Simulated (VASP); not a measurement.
# Ni (Fm-3m) in VASP: a series of runs

Runs on Ni. Level: PBE. Tasks: single point.

All numbers are computed with VASP 6.6.1; they aren't measurements. Logs are shortened: lines on timing, memory, paths and dates and some standing lists are left out, and cuts for length are marked.

## 1. The cell of the first run

It takes space group Fm-3m (No. 225, cubic). The conventional cell has a = 3.536 Å, b = 3.536 Å, c = 3.536 Å, α = 90.00°, β = 90.00°, γ = 90.00°. Within 3.3 Å of Ni (site symmetry m-3m) lie 12 Ni at 2.50 Å.

## 2. Single point, PBE

File INCAR:

```
SYSTEM = Ni
PREC = Accurate
ENCUT = 600
EDIFF = 1E-6
ISMEAR = 1
SIGMA = 0.15
LREAL = .False.
LASPH = .True.
NELM = 120
ALGO = Normal
ISIF = 2
LWAVE = .False.
LCHARG = .True.
GGA = PE
LELF = .True.
LVHAR = .True.
NBANDS = 11
GGA_COMPAT = .False.
```

File KPOINTS:

```
Automatic mesh
0
Gamma
  14 14 14
  0 0 0
```

File POSCAR:

```
Ni
1.0
    0.0000000000      1.7678000000      1.7678000000
    1.7678000000      0.0000000000      1.7678000000
    1.7678000000      1.7678000000      0.0000000000
Ni
1
Direct
    0.0000000000      0.0000000000      0.0000000000
```

Potentials or basis: VASP PAW PBE potentials, release 64 (Ni).

On the command line:

```
> cat potpaw_PBE.64/Ni/POTCAR > POTCAR
> mpirun -np 1 vasp_std > vasp.out
```

OUTCAR:

```text
SYSTEM = Ni
   PREC = Accurate
   ENCUT = 600
   EDIFF = 1E-6
   ISMEAR = 1
   LREAL = .False.
   LASPH = .True.
   NELM = 120
   ISIF = 2
   GGA = PE

 ion  position               nearest neighbor table
   1  0.000  0.000  0.000-

  LATTYP: Found a face centered cubic cell.
 ALAT       =     3.5356000000

  Lattice vectors:

 A1 = (   0.0000000000,   1.7678000000,   1.7678000000)
 A2 = (   1.7678000000,   0.0000000000,   1.7678000000)
 A3 = (   1.7678000000,   1.7678000000,   0.0000000000)

Analysis of symmetry for initial positions (statically):
=====================================================================
 Subroutine PRICEL returns:
 Original cell was already a primitive cell.

 Routine SETGRP: Setting up the symmetry group for a
 face centered cubic supercell.

 Subroutine GETGRP returns: Found 48 space group operations
 (whereof 48 operations were pure point group operations)
 out of a pool of 48 trial point group operations.

The static configuration has the point symmetry O_h .

Analysis of symmetry for dynamics (positions and initial velocities):
=====================================================================
 Subroutine PRICEL returns:
 Original cell was already a primitive cell.

 Routine SETGRP: Setting up the symmetry group for a
 face centered cubic supercell.

 Subroutine GETGRP returns: Found 48 space group operations
 (whereof 48 operations were pure point group operations)
 out of a pool of 48 trial point group operations.

The dynamic configuration has the point symmetry O_h .

 Subroutine INISYM returns: Found 48 space group operations
 (whereof 48 operations are pure point group operations),
 and found     1 'primitive' translations

----------------------------------------------------------------------------------------

                                     Primitive cell

  volume of cell :      11.0492

  direct lattice vectors                    reciprocal lattice vectors
     0.000000000  1.767800000  1.767800000    -0.282837425  0.282837425  0.282837425
     1.767800000  0.000000000  1.767800000     0.282837425 -0.282837425  0.282837425
     1.767800000  1.767800000  0.000000000     0.282837425  0.282837425 -0.282837425

  length of vectors
     2.500046736  2.500046736  2.500046736     0.489888790  0.489888790  0.489888790

  position of ions in fractional coordinates (direct lattice)
     0.000000000  0.000000000  0.000000000

  ion indices of the primitive-cell ions
   primitive index   ion index
                 1           1

----------------------------------------------------------------------------------------

 KPOINTS: Automatic mesh

Automatic generation of k-mesh.
 Grid dimensions read from file:
 generate k-points for:   14   14   14

 Generating k-lattice:

  Cartesian coordinates                     Fractional coordinates (reciprocal lattice)
    -0.020202673  0.020202673  0.020202673     0.071428571  0.000000000  0.000000000
     0.020202673 -0.020202673  0.020202673     0.000000000  0.071428571  0.000000000
     0.020202673  0.020202673 -0.020202673     0.000000000  0.000000000  0.071428571

  Length of vectors
     0.034992056  0.034992056  0.034992056

  Shift w.r.t. Gamma in fractional coordinates (k-lattice)
     0.000000000  0.000000000  0.000000000

 Subroutine IBZKPT returns following result:
 ===========================================

 Found    104 irreducible k-points:

 Following reciprocal coordinates:
            Coordinates               Weight
  0.000000  0.000000  0.000000      1.000000
  0.071429  0.000000  0.000000      8.000000
  0.142857  0.000000  0.000000      8.000000
  0.214286  0.000000  0.000000      8.000000
  0.285714  0.000000  0.000000      8.000000
  0.357143  0.000000  0.000000      8.000000
[... 16 lines left out ...]
  0.214286  0.142857  0.000000     24.000000
  0.285714  0.142857  0.000000     24.000000
 [... further k-points ...]
   k-points           NKPTS =    104   k-points in BZ     NKDIM =    104   number of bands    NBANDS=     11
   number of dos      NEDOS =    301   number of ions     NIONS =      1
   total plane-waves  NPLWV =   8000
   dimension x,y,z NGX =    20 NGY =   20 NGZ =   20
   dimension x,y,z NGXF=    40 NGYF=   40 NGZF=   40
   ions per type =               1
   NGX,Y,Z   is equivalent  to a cutoff of  13.30, 13.30, 13.30 a.u.
   NGXF,Y,Z  is equivalent  to a cutoff of  26.60, 26.60, 26.60 a.u.
 SYSTEM =  Ni
   PREC   = accura    normal or accurate (medium, high low for compatibility)
   ISTART =      0    job   : 0-new  1-cont  2-samecut
   ICHARG =      2    charge: 1-file 2-atom 10-const
   ISPIN  =      1    spin polarized calculation?
   LNONCOLLINEAR =      F non collinear calculations
   LSORBIT =      F    spin-orbit coupling
   LASPH  =      T    aspherical Exc in radial PAW
   ENCUT  =  600.0 eV  44.10 Ry    6.64 a.u.   4.99  4.99  4.99*2*pi/ulx,y,z
   NELM   =    120;   NELMIN=  2; NELMDL= -5     # of ELM steps
   EDIFF  = 0.1E-05   stopping-criterion for ELM
   LREAL  =      F    real-space projection
   EDIFFG = 0.1E-04   stopping-criterion for IOM
   NSW    =      0    number of steps for IOM
   IBRION =     -1    ionic relax: 0-MD 1-quasi-New 2-CG
   NFREE  =      0    steps in history (QN), initial steepest desc. (CG)
   ISIF   =      2    stress and relaxation
   ISYM   =      2    0-nonsym 1-usesym 2-fastsym
   POTIM  = 0.5000    time-step for ionic-motion
   TEBEG  =    0.0;   TEEND  =   0.0 temperature during run
   PSTRESS=    0.0 pullay stress
   NELECT =      10.0000    total number of electrons
   NUPDOWN=      -1.0000    fix difference up-down
   EMIN   =  10.00;   EMAX   =-10.00  energy-range for DOS
   EFERMI =   0.00;   METHOD = LEGACY
   ISMEAR =     1;   SIGMA  =   0.15  broadening in eV -4-tet -1-fermi 0-gaus
   EFERMI_NEDOS =   21; number of points for ismear=-14 and -15
   IALGO  =     38    algorithm
   IMIX   =      4    mixing-type and parameters
     AMIX     =   0.40;   BMIX     =  1.00
     AMIX_MAG =   1.60;   BMIX_MAG =  1.00
  volume/ion in A,a.u.               =      11.05        74.56
  Fermi-wavevector in a.u.,A,eV,Ry     =   1.583550  2.992475 34.118373  2.507630
  Thomas-Fermi vector in A             =   2.683303
   LORBIT       =      0    0 simple, 1 ext, 2 COOP (PROOUT), +10 PAW based schemes
   GGA     = PE    functional components
   LHFCALC =     F    Hartree Fock is set to
   AEXX    =    0.0000 exact exchange contribution
   IVDW    =     0    specifies the selected vdW correction
   LEPSILON=     F    determine dielectric tensor
   LRPA    =     F    only Hartree local field effects (RPA)
 non-spin polarized calculation
 Methfessel and Paxton  Order N= 1 SIGMA  =   0.15
  energy-cutoff  :      600.00
  volume of cell :       11.05
 maximum number of plane-waves:       378
   NGX =  9   NGY =  9   NGZ =  9

 number of electron      10.0000010 magnetization

 Free energy of the ion-electron system (eV)
  ---------------------------------------------------
  ext. energy  EPLUGINS =         0.00000000
  ---------------------------------------------------
  free energy    TOTEN  =        -5.40985411 eV

  energy without entropy =       -5.40107597  energy(sigma->0) =       -5.40692807

 E-fermi :   8.9359     XC(G=0): -13.1641

 val. band max:        8.9341847213   @ k =  -0.2143   0.1429   0.0000
 cond. band min:       8.9391761212   @ k =   0.5000   0.0000   0.0000
 fundamental gap:      0.0049913999
 Fermi energy:         8.9358680001

 k-point     1 :       0.0000    0.0000    0.0000
  band No.  band energies     occupation
      1       0.2378      2.00000
      2       7.1492      2.00000
      3       7.1492      2.00000
      4       7.1492      2.00000
      5       8.2209      2.00000
      6       8.2209      2.00000
      7      32.6678      0.00000
      8      36.4834      0.00000
      9      36.4834      0.00000
     10      36.4834      0.00000
     11      39.4317      0.00000

 k-point     2 :       0.0714    0.0000    0.0000
  band No.  band energies     occupation
      1       0.4351      2.00000
      2       7.0964      2.00000
      3       7.1930      2.00000
      4       7.1930      2.00000
      5       8.2025      2.00000
      6       8.2025      2.00000
      7      31.9494      0.00000
      8      34.4629      0.00000
      9      36.0415      0.00000
     10      36.0415      0.00000
     11      40.0953      0.00000

 k-point     3 :       0.1429    0.0000    0.0000
  band No.  band energies     occupation
      1       1.0131      2.00000
      2       6.9620      2.00000
      3       7.2935      2.00000
      4       7.2935      2.00000
      5       8.1771      2.00000
      6       8.1771      2.00000
      7      28.9061      0.00000
      8      33.5574      0.00000
      9      35.2850      0.00000
     10      35.2850      0.00000
     11      40.5404      0.00000

 k-point     4 :       0.2143    0.0000    0.0000
  band No.  band energies     occupation
      1       1.9208      2.00000
      2       6.8195      2.00000
      3       7.3570      2.00000
      4       7.3570      2.00000
      5       8.2332      2.00000
      6       8.2332      2.00000
      7      25.2693      0.00000
      8      33.0693      0.00000
      9      34.6256      0.00000
     10      34.6256      0.00000
     11      40.6728      0.00000
[... 239 lines left out ...]
 k-point    22 :       0.1429    0.1429    0.0000
  band No.  band energies     occupation
      1       1.2663      2.00000
      2       6.7885      2.00000
      3       7.4388      2.00000
      4       7.4388      2.00000
      5       7.9034      2.00000
      6       8.3502      2.00000
      7      31.1539      0.00000
      8      31.9776      0.00000
      9      31.9776      0.00000
     10      33.2473      0.00000
     11      39.4238      0.00000

 k-point    23 :       0.2143    0.1429    0.0000
  band No.  band energies     occupation
      1       1.9327      2.00000
      2       6.6156      2.00000
      3       7.5035      2.00000
      4       7.5724      2.00000
      5       7.8832      2.00000
      6       8.4250      2.00002
      7      28.1874      0.00000
      8      30.8185      0.00000
      9      31.4421      0.00000
     10      33.6093      0.00000
     11      37.7636      0.00000

 k-point    24 :       0.2857    0.1429    0.0000
  band No.  band energies     occupation
      1       2.8770      2.00000
      2       6.4693      2.00000
      3       7.3329      2.00000
      4       7.6255      2.00000
      5       8.2152      2.00000
      6       8.5703      2.00305
      7      24.5743      0.00000
      8      30.0152      0.00000
      9      30.7478      0.00000
     10      33.3826      0.00000
     11      38.3555      0.00000

 [... further k-points ...]
[... 5 lines left out ...]
  --------------------------------------------------------------------------------------
  -------------------------------------------------------------------------------------
  Total       -0.2792431     -0.2792431     -0.2792431      0.0000000      0.0000000     -0.0000000
  in kB      -40.4914784    -40.4914784    -40.4914784      0.0000000      0.0000000     -0.0000000
  external PRESSURE =     -40.4914784 kB  Pullay stress =       0.0000000 kB

 VOLUME and BASIS-vectors are now :
 -----------------------------------------------------------------------------
  energy-cutoff  :      600.00
  volume of cell :       11.05
      direct lattice vectors                 reciprocal lattice vectors
     0.000000000  1.767800000  1.767800000    -0.282837425  0.282837425  0.282837425
     1.767800000  0.000000000  1.767800000     0.282837425 -0.282837425  0.282837425
     1.767800000  1.767800000  0.000000000     0.282837425  0.282837425 -0.282837425

 POSITION                                       TOTAL-FORCE (eV/Angst)
 -----------------------------------------------------------------------------------
      0.00000      0.00000      0.00000        -0.000000      0.000000      0.000000
 -----------------------------------------------------------------------------------
    total drift:                                0.000000      0.000000      0.000000

  FREE ENERGIE OF THE ION-ELECTRON SYSTEM (eV)
  ---------------------------------------------------
  free  energy   TOTEN  =        -5.4098541124 eV

  energy  without entropy=       -5.4010759710  energy(sigma->0) =       -5.40692807
```

Run time: 8.1 s. Hardware: 1 thread of Intel Xeon Platinum 8488C (Sapphire Rapids), shared host; peak memory 0.13 GiB.

What came out:

```
Free energy            : -5.4099 eV
Pressure               : -4.0 GPa
Band gap on the k mesh : zero (band 5 reaches 9.12 eV, above the bottom of band 6 at 8.18 eV)
```

Levels at points of the mesh, in eV from the Fermi level:
```
           k point  band 1  band 2  band 3  band 4  band 5  band 6  band 7  band 8  band 9  band 10
(0.00, 0.00, 0.00)   -8.70   -1.79   -1.79   -1.79   -0.71   -0.71   23.73   27.55   27.55    27.55
(0.50, 0.00, 0.00)   -4.30   -1.83   -1.83   -0.07    0.00    0.00    5.99   22.24   24.67    24.67
(0.50, 0.50, 0.00)   -4.15   -3.57   -0.01    0.18    0.18    2.64    9.43   14.91   14.91    19.84
```

Caveat: the run has no spin polarisation. Spin polarisation is off, so any magnetic state and its effect on volume and gap are missing.

## 3. Single point, PBE

File INCAR:

```
SYSTEM = Ni
PREC = Accurate
ENCUT = 600
EDIFF = 1E-6
ISMEAR = -5
SIGMA = 0.1
LREAL = .FALSE.
LASPH = .TRUE.
NELM = 120
ALGO = Normal
ISIF = 2
LWAVE = .FALSE.
LCHARG = .FALSE.
GGA = PE
NBANDS = 11
GGA_COMPAT = .FALSE.
```

File KPOINTS:

```
Automatic mesh
0
G
  14 14 14
  0 0 0
```

POSCAR is that of step 2.

Potentials or basis: VASP PAW PBE potentials, release 64 (Ni).

On the command line:

```
> cat potpaw_PBE.64/Ni/POTCAR > POTCAR
> mpirun -np 1 vasp_std > vasp.out
```

Wall time 8.2 s (1 thread of Intel Xeon Platinum 8488C (Sapphire Rapids), shared host); peak memory 0.13 GiB.

It converged, with:

| Item | Value |
| --- | --- |
| Free energy | -5.4105 eV |
| Pressure | -4.2 GPa |
| Band gap on the k mesh | zero (band 5 reaches 9.13 eV, above the bottom of band 6 at 8.19 eV) |

Levels at points of the mesh, in eV from the Fermi level:
```csv
k point,band 2,band 3,band 4,band 5,band 6,band 7,band 8,band 9
"(0.00, 0.00, 0.00)",-1.78,-1.78,-1.78,-0.71,-0.71,23.73,27.54,27.54
"(0.50, 0.00, 0.00)",-1.83,-1.83,-0.08,0.01,0.01,5.99,22.23,24.67
"(0.50, 0.50, 0.00)",-3.57,-0.01,0.19,0.19,2.64,9.43,14.90,14.90
```

Caveat: the run has no spin polarisation; tetrahedron occupations give inexact forces and stress in metals. Spin polarisation is off, so any magnetic state and its effect on volume and gap are missing.
